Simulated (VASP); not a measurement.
# Sn in VASP: single point with PBEsol

Aim: the single point of Sn with PBEsol.

Program: VASP 6.6.1. These are calculated values, not measurements. Logs are shortened: lines on timing, memory, paths and dates and some standing lists are left out, and cuts for length are marked.

### 1 The cell of the first run

The cell holds a sublattice, 2 atoms: a = 4.788 Å, b = 4.867 Å, c = 3.241 Å, α = 90.00°, β = 90.00°, γ = 90.00°.

### 2 Single point, PBEsol

Contents of INCAR:

```
SYSTEM = Sn
  ALGO = Normal
  EDIFF = 1E-6
  ENCUT = 520
  GGA = PS
  ISIF = 2
  ISMEAR = 0
  LASPH = .True.
  LCHARG = .True.
  LELF = .True.
  LREAL = .False.
  LVHAR = .True.
  LWAVE = .False.
  NBANDS = 21
  NELM = 100
  PREC = Accurate
  SIGMA = 0.1
```

Contents of KPOINTS:

```
k-points
0
Gamma
  6 6 8
  0 0 0
```

Contents of POSCAR:

```
Sn
1.0
    4.7880040000      0.0000000000      0.0000000000
    0.0000000000      4.8665820000      0.0000000000
    0.0000000000      0.0000000000      3.2408980000
Sn
2
Direct
    0.5000000000      0.5000000000      0.5000000000
    0.0000000000      0.0000000000      0.0000000000
```

Potentials or basis: VASP PAW PBE potentials, release 64 (Sn_d).

The run is started by

```sh
cat potpaw_PBE.64/Sn_d/POTCAR > POTCAR
mpirun -np 1 vasp_std > vasp.out
```

OUTCAR:

```text
SYSTEM = Sn
   EDIFF = 1E-6
   ENCUT = 520
   GGA = PS
   ISIF = 2
   ISMEAR = 0
   LASPH = .True.
   LREAL = .False.
   NELM = 100
   PREC = Accurate

 ion  position               nearest neighbor table
   1  0.500  0.500  0.500-
   2  0.000  0.000  0.000-

  LATTYP: Found a simple orthorhombic cell.
 ALAT       =     3.2408980000
 B/A-ratio  =     1.4773695439
 C/A-ratio  =     1.5016152930

  Lattice vectors:

 A1 = (   0.0000000000,   0.0000000000,   3.2408980000)
 A2 = (   4.7880040000,   0.0000000000,   0.0000000000)
 A3 = (   0.0000000000,   4.8665820000,   0.0000000000)

Analysis of symmetry for initial positions (statically):
=====================================================================
 Subroutine PRICEL returns following result:

  LATTYP: Found a body centered orthorhombic cell.
 ALAT       =     3.2408980000
 B/A-ratio  =     1.4773695439
 C/A-ratio  =     1.5016152930

  Lattice vectors:

 A1 = (  -2.3940020000,  -2.4332910000,  -1.6204490000)
 A2 = (   2.3940020000,  -2.4332910000,   1.6204490000)
 A3 = (  -2.3940020000,   2.4332910000,   1.6204490000)

   2 primitive cells build up your supercell.

 Routine SETGRP: Setting up the symmetry group for a
 simple orthorhombic supercell.

 Subroutine GETGRP returns: Found  8 space group operations
 (whereof  8 operations were pure point group operations)
 out of a pool of  8 trial point group operations.

The static configuration has the point symmetry D_2h.

Analysis of symmetry for dynamics (positions and initial velocities):
=====================================================================
 Subroutine PRICEL returns following result:

  LATTYP: Found a body centered orthorhombic cell.
 ALAT       =     3.2408980000
 B/A-ratio  =     1.4773695439
 C/A-ratio  =     1.5016152930

  Lattice vectors:

 A1 = (  -2.3940020000,  -2.4332910000,  -1.6204490000)
 A2 = (   2.3940020000,  -2.4332910000,   1.6204490000)
 A3 = (  -2.3940020000,   2.4332910000,   1.6204490000)

   2 primitive cells build up your supercell.

 Routine SETGRP: Setting up the symmetry group for a
 simple orthorhombic supercell.

 Subroutine GETGRP returns: Found  8 space group operations
 (whereof  8 operations were pure point group operations)
 out of a pool of  8 trial point group operations.

The dynamic configuration has the point symmetry D_2h.

 Subroutine INISYM returns: Found  8 space group operations
 (whereof  8 operations are pure point group operations),
 and found     2 'primitive' translations

----------------------------------------------------------------------------------------

                                     Primitive cell

  volume of cell :      37.7584

  direct lattice vectors                    reciprocal lattice vectors
    -2.394002000 -2.433291000 -1.620449000    -0.208855298 -0.205483027  0.000000000
     2.394002000 -2.433291000  1.620449000    -0.000000000 -0.205483027  0.308556456
    -2.394002000  2.433291000  1.620449000    -0.208855298  0.000000000  0.308556456

  length of vectors
     3.778624833  3.778624833  3.778624833     0.292991143  0.370716011  0.372595789

  position of ions in fractional coordinates (direct lattice)
     0.000000000  1.000000000  1.000000000

  ion indices of the primitive-cell ions
   primitive index   ion index
                 1           1

----------------------------------------------------------------------------------------

 KPOINTS: k-points

Automatic generation of k-mesh.
 Grid dimensions read from file:
 generate k-points for:    6    6    8

 Generating k-lattice:

  Cartesian coordinates                     Fractional coordinates (reciprocal lattice)
     0.034809216  0.000000000  0.000000000     0.166666667  0.000000000  0.000000000
     0.000000000  0.034247171  0.000000000     0.000000000  0.166666667  0.000000000
     0.000000000  0.000000000  0.038569557     0.000000000  0.000000000  0.125000000

  Length of vectors
     0.034809216  0.034247171  0.038569557

  Shift w.r.t. Gamma in fractional coordinates (k-lattice)
     0.000000000  0.000000000  0.000000000

 Subroutine IBZKPT returns following result:
 ===========================================

 Found     80 irreducible k-points:

 Following reciprocal coordinates:
            Coordinates               Weight
  0.000000  0.000000  0.000000      1.000000
  0.166667  0.000000  0.000000      2.000000
  0.333333  0.000000  0.000000      2.000000
  0.500000  0.000000  0.000000      1.000000
  0.000000  0.166667  0.000000      2.000000
  0.166667  0.166667  0.000000      4.000000
[... 16 lines left out ...]
  0.333333  0.166667  0.125000      8.000000
  0.500000  0.166667  0.125000      4.000000
 [... further k-points ...]
   k-points           NKPTS =     80   k-points in BZ     NKDIM =     80   number of bands    NBANDS=     21
   number of dos      NEDOS =    301   number of ions     NIONS =      2
   total plane-waves  NPLWV =  31104
   dimension x,y,z NGX =    36 NGY =   36 NGZ =   24
   dimension x,y,z NGXF=    72 NGYF=   72 NGZF=   48
   ions per type =               2
   NGX,Y,Z   is equivalent  to a cutoff of  12.50, 12.30, 12.31 a.u.
   NGXF,Y,Z  is equivalent  to a cutoff of  25.00, 24.60, 24.62 a.u.
 SYSTEM =  Sn
   PREC   = accura    normal or accurate (medium, high low for compatibility)
   ISTART =      0    job   : 0-new  1-cont  2-samecut
   ICHARG =      2    charge: 1-file 2-atom 10-const
   ISPIN  =      1    spin polarized calculation?
   LNONCOLLINEAR =      F non collinear calculations
   LSORBIT =      F    spin-orbit coupling
   LASPH  =      T    aspherical Exc in radial PAW
   ENCUT  =  520.0 eV  38.22 Ry    6.18 a.u.   8.90  9.05  6.03*2*pi/ulx,y,z
   NELM   =    100;   NELMIN=  2; NELMDL= -5     # of ELM steps
   EDIFF  = 0.1E-05   stopping-criterion for ELM
   LREAL  =      F    real-space projection
   EDIFFG = 0.1E-04   stopping-criterion for IOM
   NSW    =      0    number of steps for IOM
   IBRION =     -1    ionic relax: 0-MD 1-quasi-New 2-CG
   NFREE  =      0    steps in history (QN), initial steepest desc. (CG)
   ISIF   =      2    stress and relaxation
   ISYM   =      2    0-nonsym 1-usesym 2-fastsym
   POTIM  = 0.5000    time-step for ionic-motion
   TEBEG  =    0.0;   TEEND  =   0.0 temperature during run
   PSTRESS=    0.0 pullay stress
   NELECT =      28.0000    total number of electrons
   NUPDOWN=      -1.0000    fix difference up-down
   EMIN   =  10.00;   EMAX   =-10.00  energy-range for DOS
   EFERMI =   0.00;   METHOD = LEGACY
   ISMEAR =     0;   SIGMA  =   0.10  broadening in eV -4-tet -1-fermi 0-gaus
   EFERMI_NEDOS =   21; number of points for ismear=-14 and -15
   IALGO  =     38    algorithm
   IMIX   =      4    mixing-type and parameters
     AMIX     =   0.40;   BMIX     =  1.00
     AMIX_MAG =   1.60;   BMIX_MAG =  1.00
  volume/ion in A,a.u.               =      37.76       254.81
  Fermi-wavevector in a.u.,A,eV,Ry     =   1.176105  2.222517 18.819900  1.383224
  Thomas-Fermi vector in A             =   2.312475
   LORBIT       =      0    0 simple, 1 ext, 2 COOP (PROOUT), +10 PAW based schemes
   GGA     = PS    functional components
   LHFCALC =     F    Hartree Fock is set to
   AEXX    =    0.0000 exact exchange contribution
   IVDW    =     0    specifies the selected vdW correction
   LEPSILON=     F    determine dielectric tensor
   LRPA    =     F    only Hartree local field effects (RPA)
 non-spin polarized calculation
 Gauss-broadening in eV      SIGMA  =   0.10
  energy-cutoff  :      520.00
  volume of cell :       75.52
 maximum number of plane-waves:      2064
 NGX is ok and might be reduce to    36

 number of electron      28.0000020 magnetization

 Free energy of the ion-electron system (eV)
  ---------------------------------------------------
  ext. energy  EPLUGINS =         0.00000000
  ---------------------------------------------------
  free energy    TOTEN  =        -7.66077653 eV

  energy without entropy =       -7.65551318  energy(sigma->0) =       -7.65814485

 E-fermi :   4.5516     XC(G=0):  -8.9978

 val. band max:        4.5373396953   @ k =   0.0000   0.0000   0.2500
 cond. band min:       4.5747913944   @ k =   0.1667   0.1667   0.3750
 fundamental gap:      0.0374516991
 Fermi energy:         4.5516349817

 k-point     1 :       0.0000    0.0000    0.0000
  band No.  band energies     occupation
      1     -16.9651      2.00000
      2     -16.9493      2.00000
      3     -16.9106      2.00000
      4     -16.8901      2.00000
      5     -16.8479      2.00000
      6     -16.8272      2.00000
[... 13 lines left out ...]
     20      11.7505      0.00000
     21      12.6146      0.00000

 k-point     2 :       0.1667    0.0000    0.0000
  band No.  band energies     occupation
      1     -16.9638      2.00000
      2     -16.9502      2.00000
      3     -16.9052      2.00000
      4     -16.8867      2.00000
      5     -16.8501      2.00000
      6     -16.8310      2.00000
[... 13 lines left out ...]
     20      12.7904      0.00000
     21      12.9345      0.00000

 k-point     3 :       0.3333    0.0000    0.0000
  band No.  band energies     occupation
      1     -16.9606      2.00000
      2     -16.9527      2.00000
      3     -16.8901      2.00000
      4     -16.8778      2.00000
      5     -16.8566      2.00000
      6     -16.8473      2.00000
[... 13 lines left out ...]
     20      13.4685      0.00000
     21      14.2106      0.00000
[... 457 lines left out ...]
 k-point    23 :       0.3333    0.1667    0.1250
  band No.  band energies     occupation
      1     -16.9302      2.00000
      2     -16.9239      2.00000
      3     -16.8869      2.00000
      4     -16.8743      2.00000
      5     -16.8575      2.00000
      6     -16.8544      2.00000
[... 13 lines left out ...]
     20      13.2993      0.00000
     21      14.7037      0.00000

 k-point    24 :       0.5000    0.1667    0.1250
  band No.  band energies     occupation
      1     -16.9270      2.00000
      2     -16.9270      2.00000
      3     -16.8712      2.00000
      4     -16.8712      2.00000
      5     -16.8652      2.00000
      6     -16.8652      2.00000
[... 13 lines left out ...]
     20      12.9940      0.00000
     21      14.7390      0.00000

 [... further k-points ...]

------------------------ aborting loop because EDIFF is reached ----------------------------------------

  FORCE on cell =-STRESS in cart. coord.  units (eV):
  Direction    XX          YY          ZZ          XY          YZ          ZX
  --------------------------------------------------------------------------------------
  -------------------------------------------------------------------------------------
  Total       -3.5299146     -3.5498163     -3.6638252      0.0000000      0.0000000      0.0000000
  in kB      -74.8912135    -75.3134504    -77.7322808      0.0000000      0.0000000      0.0000000
  external PRESSURE =     -75.9789816 kB  Pullay stress =       0.0000000 kB

 VOLUME and BASIS-vectors are now :
 -----------------------------------------------------------------------------
  energy-cutoff  :      520.00
  volume of cell :       75.52
      direct lattice vectors                 reciprocal lattice vectors
     4.788004000  0.000000000  0.000000000     0.208855298  0.000000000  0.000000000
     0.000000000  4.866582000  0.000000000     0.000000000  0.205483027  0.000000000
     0.000000000  0.000000000  3.240898000     0.000000000  0.000000000  0.308556456

 POSITION                                       TOTAL-FORCE (eV/Angst)
 -----------------------------------------------------------------------------------
      2.39400      2.43329      1.62045        -0.000000      0.000000      0.000000
      0.00000      0.00000      0.00000         0.000000     -0.000000     -0.000000
 -----------------------------------------------------------------------------------
    total drift:                                0.000000      0.000000      0.000000

  FREE ENERGIE OF THE ION-ELECTRON SYSTEM (eV)
  ---------------------------------------------------
  free  energy   TOTEN  =        -7.6607765264 eV

  energy  without entropy=       -7.6555131828  energy(sigma->0) =       -7.65814485
```

It took 54 s on 1 thread of Intel Xeon Platinum 8488C (Sapphire Rapids), shared host; peak memory 0.24 GiB.

Results:

```yaml
Free_energy: -7.6608 eV
Pressure: -7.6 GPa
Band_gap_on_the_k_mesh: zero (bands 14 and 15 overlap by 1.25 eV)
```

Caveat: the PAW data sets were made with another functional, which shifts forces and pressure a little; spin-orbit coupling is left out, which moves the levels of the heavy elements.

The gap in the log of VASP goes by the Fermi energy; the results here count the filled bands.